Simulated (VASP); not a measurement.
Set up this calculation in VASP 6.6.1, as the native input.

```yaml
Task: relaxation of cell and atoms
Functional: PBE
Potentials_or_basis: VASP PAW PBE potentials, release 64 (Be, S)
Cutoff: 600 eV
k_mesh: 4 × 4 × 4
Occupations: gaussian, width 0.2 eV
Spin: no spin polarisation
Dipole_correction: no
Further_INCAR_settings: ALGO = Normal; EDIFF = 1e-07; IBRION = 2; EDIFFG = -0.08; NSW = 36; ISIF = 3
```

The structure of Be6S lies in POSCAR:

```
Be6S
1.0
    3.9824898800      0.0000000000      0.0000000000
    0.0000000000      3.9824898800      0.0000000000
    0.0000000000      0.0000000000      3.9824898800
Be S
6 1
Direct
    0.2070000000      0.5000000000      0.5000000000
    0.5000000000      0.2070000000      0.5000000000
    0.7930000000      0.5000000000      0.5000000000
    0.5000000000      0.7930000000      0.5000000000
    0.5000000000      0.5000000000      0.2070000000
    0.5000000000      0.5000000000      0.7930000000
    0.0000000000      0.0000000000      0.0000000000
```

The cell was generated, and may not be a known phase.

The input as run:

INCAR

```
ALGO     = Normal         # electronic algorithm
EDIFF    = 1E-7           # SCF threshold, eV
EDIFFG   = -0.08          # ionic threshold
ENCUT    = 600            # plane-wave cutoff, eV
GGA      = PE             # functional
GGA_COMPAT= False        
IBRION   = 2              # ionic algorithm
ISIF     = 3              # what is computed and relaxed
ISMEAR   = 0              # smearing method
LASPH    = True           # aspherical terms in the spheres
LCHARG   = False          # write CHGCAR
LREAL    = False          # projectors in reciprocal space
LWAVE    = False          # write WAVECAR
NELM     = 120            # most SCF steps
NELMIN   = 4            
NSW      = 36             # ionic steps
PREC     = Accurate       # precision mode
SIGMA    = 0.2            # smearing width, eV
```

KPOINTS

```
k-points
0
Gamma
  4 4 4
```

Potentials or basis: VASP PAW PBE potentials, release 64 (Be, S).

Launch:

```bash
$ cat potpaw_PBE.64/Be/POTCAR potpaw_PBE.64/S/POTCAR > POTCAR
$ mpirun -np 1 vasp_std > vasp.out
```

Results of the run:

```yaml
Relaxed_volume: 18.45 Å³/atom
Relaxed_cell: a = 5.054 Å, b = 5.054 Å, c = 5.054 Å, α = 90.00°, β = 90.00°, γ = 90.00°
Space_group_after_relaxing_to_0.1_Å: Pm-3m (No. 221)
Pressure_after_relaxing: 0.0 GPa
Largest_force_after_relaxing: 0.007 eV/Å
Band_gap_on_the_k_mesh: zero (bands 9 and 10 overlap by 1.48 eV)
```

Caveat: the k points lie up to 0.31 Å⁻¹ apart in the final cell, too coarse for converged energies and pressures of a metal; the volume moved by over 15 % at a fixed basis, so the end points are rough.

Wall time 90 s on 1 thread of Intel(R) Xeon(R) Platinum 8375C CPU @ 2.90GHz (Ice Lake), with other jobs on the host, peak memory 0.17 GiB.
